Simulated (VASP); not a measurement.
Sn, 2 atoms in the cell. Symmetry: P6_3/mmc, No. 194, hexagonal system. Conventional cell: a = 3.325 Å, b = 3.325 Å, c = 5.708 Å, α = 90.00°, β = 90.00°, γ = 120.00°. Sn (site symmetry -6m2) has 12 Sn at 3.32 to 3.44 Å within 4.4 Å. This isn't the form of Sn at room conditions, which is tetragonal (white tin).

| Quantity | Value |
| --- | --- |
| Program | VASP 6.6.1 |
| Task | single point |
| Functional | r2SCAN |
| Potentials or basis | VASP PAW PBE potentials, release 64 (Sn_d) |
| Cutoff | 550 eV |
| k mesh | 14 × 14 × 8 |
| Occupations | gaussian, width 0.05 eV |
| Spin | no spin polarisation |
| Dipole correction | no |
| Further INCAR settings | ALGO = Normal; EDIFF = 1e-06; NBANDS = 21 |

Potentials or basis: VASP PAW PBE potentials, release 64 (Sn_d).

The run is started by

```sh
$ cat potpaw_PBE.64/Sn_d/POTCAR > POTCAR
$ cp INCAR.step1 INCAR
$ mpirun -np 1 vasp_std > vasp.out
$ cp INCAR.step2 INCAR
$ mpirun -np 1 vasp_std > vasp.out
```

Hardware: 1 thread of Intel Xeon 8259CL (shared host).

**Question.** Estimate the wall time of this run.

**Answer.** It took 8.5 min on 1 thread of Intel Xeon 8259CL, on a shared host, peak memory 0.28 GiB. Counts: k points 120.
